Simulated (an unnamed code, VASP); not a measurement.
# Te2Mo: VASP beside the unnamed code

```
CELL_PARAMETERS angstrom
3.57500 0.00000 0.00000
-1.78750 3.09604 0.00000
0.00000 0.00000 32.00000
ATOMIC_POSITIONS crystal
Mo 0.00000 0.00000 0.50000
Te 0.33333 0.66667 0.55234
Te 0.33333 0.66667 0.44766
```

Alike in both runs: task single point; functional PBE; dispersion D3(BJ); k mesh 9 × 9 × 1; occupations gaussian, width 0.02 eV; no spin polarisation.

```csv
,VASP,unnamed code
version,VASP 6.6.1,unnamed code
potentials or method,"VASP PAW PBE potentials, release 64 (Mo_sv, Te), cutoff 400 eV","scalar-relativistic, plane waves, PAW"
valence electrons in the cell,26,46
```

The unnamed code gave:

| Property | Result |
| --- | --- |
| gap on the k mesh at the Fermi level (eV) | 0.85 |
| least direct gap on the mesh (eV) | 0.88 |
| rms of the force components (eV/Å) | 0.870 |

**Question.** What did VASP give for the same quantities?

**Answer.** gap on the k mesh at the Fermi level (eV): 0.84; least direct gap on the mesh (eV): 0.88; rms of the force components (eV/Å): 0.883.

Atom by atom the forces differ by 0.013 eV/Å (rms over components). VASP's potentials hold 26 valence electrons a cell and the unnamed code's 46, so a difference there can come from the potentials and not from the codes.

Neither program's run includes spin-orbit coupling.

Run times:

|  | VASP | unnamed code |
| --- | --- | --- |
| wall time | not given | 13 s |
| run on | 1 core | 1 thread |
| processor | Intel Xeon 8259CL | Arm Neoverse V2 |
| launch command | `mpirun -np 1 vasp_std > vasp.out` | `dft run input.yaml --threads 1 --pin off --max-ram 3072MiB --backend cpu --events-out ev --progress --plain --runs-dir out` |

Each run was timed once on a shared host, so it is rough. A run may also have computed things that aren't shown. The unnamed code was a development build.
